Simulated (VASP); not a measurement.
# Si12N16O (a cell with a defect) in VASP: notebook, part 2 of 2

VASP 6.6.1. Earlier steps stand in the parts before.

## 3. Single point, PBE

Contents of INCAR:

```
SYSTEM = Si12N16O
PREC = Accurate ; ENCUT = 520
EDIFF = 1E-6 ; ISMEAR = -1
SIGMA = 0.01 ; LREAL = Auto
LASPH = .TRUE. ; NELM = 120
ALGO = Normal ; ISIF = 2
LWAVE = .FALSE. ; LCHARG = .TRUE.
GGA = PE ; LELF = .TRUE.
LVHAR = .TRUE. ; NBANDS = 87
GGA_COMPAT = .FALSE. ; ISYM = -1
```

Contents of KPOINTS:

```
explicit points
1
Reciprocal
  0.25000000   0.25000000   0.25000000 1
```

Contents of POSCAR:

```
Si12N16O
1.0
    7.6633883341      0.0000000029      0.0000000000
   -3.8316941696      6.6366889750      0.0000000000
    0.0000000000      0.0000000000      5.8522780000
Si N O
12 16 1
Direct
    0.2362577956      0.8277753319      0.3798628624
    0.4069071275      0.2314174916      0.1310592525
    0.8283883780      0.5926918456      0.1325722026
    0.1805119369      0.4103291664      0.3791761350
    0.5928574981      0.7615824043      0.3794548551
    0.7776020065      0.1832789122      0.1405988186
    0.2373842922      0.8243526099      0.8798246774
    0.4068774019      0.2315009326      0.6312239761
    0.8282740558      0.5928450367      0.6292876738
    0.1829048020      0.4123109707      0.8792196097
    0.6126726062      0.7645580754      0.8794844067
    0.7772846049      0.1832969560      0.6202246924
    0.3363491863      0.6694605929      0.3768242971
    0.6682042926      0.3313916518      0.1345103856
    0.9734809319      0.6725398256      0.3810769519
    0.3065662213      0.9706852577      0.1292008585
    0.6547095287      0.6760622279      0.1370855153
    0.3257096986      0.2934421513      0.3810102166
    0.0367673077      0.3414306652      0.1298295464
    0.7104552298      0.0280225372      0.3801930308
    0.3466582602      0.6723392817      0.8769072165
    0.6681709849      0.3316334523      0.6305303923
    0.9722173309      0.6686319530      0.8810149069
    0.3069219564      0.9708303932      0.6312916897
    0.6550963956      0.6766222065      0.6223308660
    0.3324292447      0.2995356763      0.8810253239
    0.0365674820      0.3410641330      0.6284598252
    0.7155600308      0.0420979426      0.8802564840
   -0.1284263006     -0.0237910808     -0.1196555585
```

Potentials or basis: VASP PAW PBE potentials, release 64 (Si, N, O).

Started as:

```bash
cat potpaw_PBE.64/Si/POTCAR potpaw_PBE.64/N/POTCAR potpaw_PBE.64/O/POTCAR > POTCAR
mpirun -np 1 vasp_std > vasp.out
```

OUTCAR:

```text
SYSTEM = Si12N16O
   PREC = Accurate
   ENCUT = 520
   EDIFF = 1E-6
   ISMEAR = -1
   LREAL = Auto
   LASPH = .TRUE.
   NELM = 120
   ISIF = 2
   GGA = PE
   ISYM = -1

 ion  position               nearest neighbor table
   1  0.236  0.828  0.380-  13 1.73  16 1.75  24 1.75  15 1.75   7 2.93   7 2.93   4 3.01   5 3.02
                             2 3.06   8 3.07   3 3.08   9 3.09
   2  0.407  0.231  0.131-  26 1.74  16 1.75  18 1.75  14 1.75   8 2.93   8 2.93   3 3.03   6 3.04
                             1 3.06   4 3.06  10 3.07   7 3.09
   3  0.828  0.593  0.133-  17 1.74  15 1.75  14 1.75  23 1.75   9 2.91   9 2.95   6 2.96  11 2.97
                             2 3.03   5 3.06   1 3.08   7 3.10
   4  0.181  0.410  0.379-  13 1.73  18 1.74  19 1.74  27 1.74  10 2.93  10 2.93   5 2.95   1 3.01
                             6 3.02  12 3.03   2 3.06   8 3.07
   5  0.593  0.762  0.379-  13 1.72  17 1.73  25 1.73  20 1.77  11 2.93  11 2.93   4 2.95   1 3.02
                             3 3.06   9 3.07   6 3.13  12 3.14
   6  0.778  0.183  0.141-  14 1.72  19 1.74  20 1.74  28 1.79  29 2.55  12 2.81   3 2.96   4 3.02
                             2 3.04  12 3.05  10 3.10   5 3.13
   7  0.237  0.824  0.880-  21 1.74  24 1.75  16 1.75  23 1.77   1 2.93   1 2.93  10 2.97   8 3.08
                             2 3.09   9 3.09   3 3.10  11 3.13
[... 271 lines left out ...]
     78      12.9369      0.00000
     79      13.0362      0.00000
 [bands above 79 left out]

------------------------ aborting loop because EDIFF is reached ----------------------------------------

  FORCE on cell =-STRESS in cart. coord.  units (eV):
  Direction    XX          YY          ZZ          XY          YZ          ZX
  --------------------------------------------------------------------------------------
  -------------------------------------------------------------------------------------
  Total        0.3356473      6.9763875      3.5008859     -2.5362285     -0.7108832     -0.9334771
  in kB        1.8067434     37.5529387     18.8447897    -13.6521708     -3.8265869     -5.0247792
  external PRESSURE =      19.4014906 kB  Pullay stress =       0.0000000 kB

 VOLUME and BASIS-vectors are now :
 -----------------------------------------------------------------------------
  energy-cutoff  :      520.00
  volume of cell :      297.64
      direct lattice vectors                 reciprocal lattice vectors
     7.663388334  0.000000003  0.000000000     0.130490581  0.075338772  0.000000000
    -3.831694170  6.636688975  0.000000000    -0.000000000  0.150677545  0.000000000
     0.000000000  0.000000000  5.852278000     0.000000000  0.000000000  0.170873632

 POSITION                                       TOTAL-FORCE (eV/Angst)
 -----------------------------------------------------------------------------------
     -1.36125      5.49369      2.22306         0.002064     -0.001565      0.001671
      2.23157      1.53585      0.76700         0.001336     -0.004888      0.001804
      4.07725      3.93351      0.77585         0.000465     -0.005464      0.003975
     -0.18892      2.72323      2.21904         0.005696      0.001522      0.003644
      1.62515      5.05439      2.22068        -0.004286      0.004240      0.002288
      5.25680      1.21637      0.82282        -0.003601     -0.001197      0.001422
[... 21 lines left out ...]
      5.32231      0.27939      5.15151        -0.155541      0.064835     -0.011550
      2.93867      6.47879      5.15202         0.204945     -0.014534      0.004374
 -----------------------------------------------------------------------------------
    total drift:                                0.000125      0.011196     -0.000997

  FREE ENERGIE OF THE ION-ELECTRON SYSTEM (eV)
  ---------------------------------------------------
  free  energy   TOTEN  =      -232.5746068149 eV

  energy  without entropy=     -232.5746068149  energy(sigma->0) =     -232.57460681
```

OSZICAR:

```text
N       E                     dE             d eps       ncg     rms          rms(c)
DAV:   1     0.630152234953E+03    0.63015E+03   -0.67287E+04   174   0.143E+03
DAV:   2    -0.211499936591E+03   -0.84165E+03   -0.81400E+03   221   0.302E+02
DAV:   3    -0.263891271775E+03   -0.52391E+02   -0.52058E+02   212   0.795E+01
DAV:   4    -0.264797374751E+03   -0.90610E+00   -0.90313E+00   212   0.111E+01
DAV:   5    -0.264823750194E+03   -0.26375E-01   -0.26341E-01   220   0.179E+00    0.410E+01
DAV:   6    -0.232771433309E+03    0.32052E+02   -0.12492E+02   196   0.325E+01    0.181E+01
DAV:   7    -0.232671118925E+03    0.10031E+00   -0.64652E+00   236   0.819E+00    0.885E+00
DAV:   8    -0.232573776030E+03    0.97343E-01   -0.49722E-01   212   0.271E+00    0.297E+00
DAV:   9    -0.232570486204E+03    0.32898E-02   -0.10756E-01   212   0.137E+00    0.520E-01
DAV:  10    -0.232572918258E+03   -0.24321E-02   -0.27331E-02   228   0.673E-01    0.327E-01
DAV:  11    -0.232573912188E+03   -0.99393E-03   -0.37922E-03   212   0.262E-01    0.176E-01
DAV:  12    -0.232574527465E+03   -0.61528E-03   -0.12644E-03   212   0.138E-01    0.448E-02
DAV:  13    -0.232574593867E+03   -0.66403E-04   -0.13747E-04   220   0.536E-02    0.176E-02
DAV:  14    -0.232574601246E+03   -0.73789E-05   -0.56862E-05   212   0.295E-02    0.843E-03
DAV:  15    -0.232574604689E+03   -0.34424E-05   -0.78833E-06   212   0.124E-02    0.487E-03
DAV:  16    -0.232574606379E+03   -0.16909E-05   -0.20015E-06   164   0.510E-03    0.172E-03
DAV:  17    -0.232574606815E+03   -0.43548E-06   -0.59565E-07   148   0.274E-03
   1 F= -.23257461E+03 E0= -.23257461E+03  d E =-.346340E-14
```

stdout:

```text
POSCAR found type information on POSCAR SiN O
 POSCAR found :  3 types and      29 ions
 scaLAPACK will be used
 LDA part: xc-table for (Slater+PW92), standard interpolation
 POSCAR, INCAR and KPOINTS ok, starting setup
 FFT: planning ... GRIDC
 FFT: planning ... GRID_SOFT
 FFT: planning ... GRID
 WAVECAR not read
 entering main loop
```

It took 2.5 min on 1 thread of AMD EPYC, shared host; peak memory 0.37 GiB.

Results:

| Item | Value |
| --- | --- |
| Free energy | -232.5746 eV |
| Pressure | 1.9 GPa |
| Largest force | 0.206 eV/Å |

Forces on the atoms (eV/Å):
```
Si   0.002 -0.002  0.002
Si   0.001 -0.005  0.002
Si   0.000 -0.005  0.004
Si   0.006  0.002  0.004
Si  -0.004  0.004  0.002
Si  -0.004 -0.001  0.001
Si  -0.004  0.005  0.004
Si   0.003 -0.004  0.002
Si  -0.003 -0.004 -0.001
Si   0.004 -0.005  0.004
Si  -0.043 -0.053 -0.004
Si  -0.005  0.001  0.009
N    0.001  0.000  0.009
N   -0.003  0.000  0.006
N    0.001  0.002 -0.001
N   -0.002  0.000 -0.002
N    0.006  0.012 -0.001
N   -0.003  0.002 -0.002
N    0.000 -0.007 -0.010
N    0.001 -0.012 -0.009
N    0.000  0.005  0.008
N   -0.004  0.003  0.005
N   -0.003  0.002 -0.003
N   -0.002  0.000 -0.006
N    0.006  0.011 -0.003
N   -0.003  0.005 -0.005
N    0.002 -0.005 -0.007
N   -0.156  0.065 -0.012
O    0.205 -0.015  0.004
```

Levels at points of the mesh, in eV from the Fermi level:
| k point | band 64 | band 65 | band 66 | band 67 | band 68 | band 69 | band 70 | band 71 |
| --- | --- | --- | --- | --- | --- | --- | --- | --- |
| (0.25, 0.25, 0.25) | -0.83 | -0.73 | -0.42 | -0.33 | 3.99 | 4.60 | 5.04 | 5.19 |

## 4. Single point, PBE

INCAR is that of step 3.

KPOINTS is that of step 3.

Contents of POSCAR:

```
Si12N16O
1.0
    7.6633883341      0.0000000029      0.0000000000
   -3.8316941696      6.6366889750      0.0000000000
    0.0000000000      0.0000000000      5.8522780000
Si N O
12 16 1
Direct
    0.2362628405      0.8277782551      0.3798581716
    0.4069091921      0.2314213899      0.1310557895
    0.8283916160      0.5926958152      0.1325663340
    0.1805088189      0.4103258897      0.3791825526
    0.5928564064      0.7615790667      0.3794538493
    0.7775979893      0.1832780723      0.1406091273
    0.2373870893      0.8243553410      0.8798204857
    0.4068796678      0.2315038950      0.6312214990
    0.8282776567      0.5928460522      0.6292811061
    0.1829029030      0.4123102921      0.8792250374
    0.6126707059      0.7645540079      0.8794804258
    0.7772810933      0.1832911726      0.6202377174
    0.3363481993      0.6694563077      0.3768188846
    0.6682056989      0.3313962044      0.1345062846
    0.9734828386      0.6725464343      0.3810684172
    0.3065723893      0.9706900310      0.1291959954
    0.6547121928      0.6760646012      0.1370831041
    0.3257076767      0.2934409407      0.3810120231
    0.0367663017      0.3414250648      0.1298394891
    0.7104509118      0.0280178023      0.3802096013
    0.3466585860      0.6723377637      0.8769026126
    0.6681721600      0.3316353121      0.6305235208
    0.9722188676      0.6686382504      0.8810065581
    0.3069286822      0.9708343315      0.6312886690
    0.6550916852      0.6766136825      0.6223281424
    0.3324309942      0.2995388076      0.8810258024
    0.0365658102      0.3410654693      0.6284714119
    0.7155543860      0.0420939419      0.8802765680
   -0.1284330723     -0.0237955944     -0.1196680700
```

Started as:

```bash
cat potpaw_PBE.64/Si/POTCAR potpaw_PBE.64/N/POTCAR potpaw_PBE.64/O/POTCAR > POTCAR
mpirun -np 1 vasp_std > vasp.out
```

Run time: 3.1 min. Hardware: 1 thread of AMD EPYC, shared host; peak memory 0.37 GiB.

The run converged. Its results:

```
Free energy   : -232.5746 eV
Pressure      : 1.9 GPa
Largest force : 0.206 eV/Å
```

Forces on the atoms (eV/Å):
```
Si   0.002 -0.002  0.002
Si   0.001 -0.005  0.002
Si   0.000 -0.005  0.004
Si   0.006  0.002  0.004
Si  -0.004  0.004  0.002
Si  -0.003 -0.001  0.003
Si  -0.003  0.004  0.004
Si   0.003 -0.004  0.003
Si  -0.004 -0.004 -0.001
Si   0.004 -0.005  0.004
Si  -0.043 -0.053 -0.004
Si  -0.005  0.002  0.010
N    0.000  0.000  0.009
N   -0.003  0.000  0.006
N    0.001  0.002 -0.001
N   -0.002  0.000 -0.002
N    0.006  0.012 -0.001
N   -0.002  0.002 -0.003
N    0.000 -0.008 -0.011
N    0.001 -0.011 -0.010
N    0.000  0.005  0.008
N   -0.003  0.003  0.005
N   -0.002  0.001 -0.003
N   -0.003  0.000 -0.007
N    0.006  0.011 -0.003
N   -0.003  0.005 -0.006
N    0.002 -0.005 -0.007
N   -0.156  0.065 -0.013
O    0.205 -0.014  0.005
```

Stress tensor (GPa, compression positive):
```
 0.18 -1.37 -0.50
-1.37  3.75 -0.38
-0.50 -0.38  1.88
```

Levels at points of the mesh, in eV from the Fermi level:
```
           k point  band 64  band 65  band 66  band 67  band 68  band 69  band 70  band 71
(0.25, 0.25, 0.25)    -0.83    -0.73    -0.42    -0.33     3.99     4.60     5.04     5.19
```
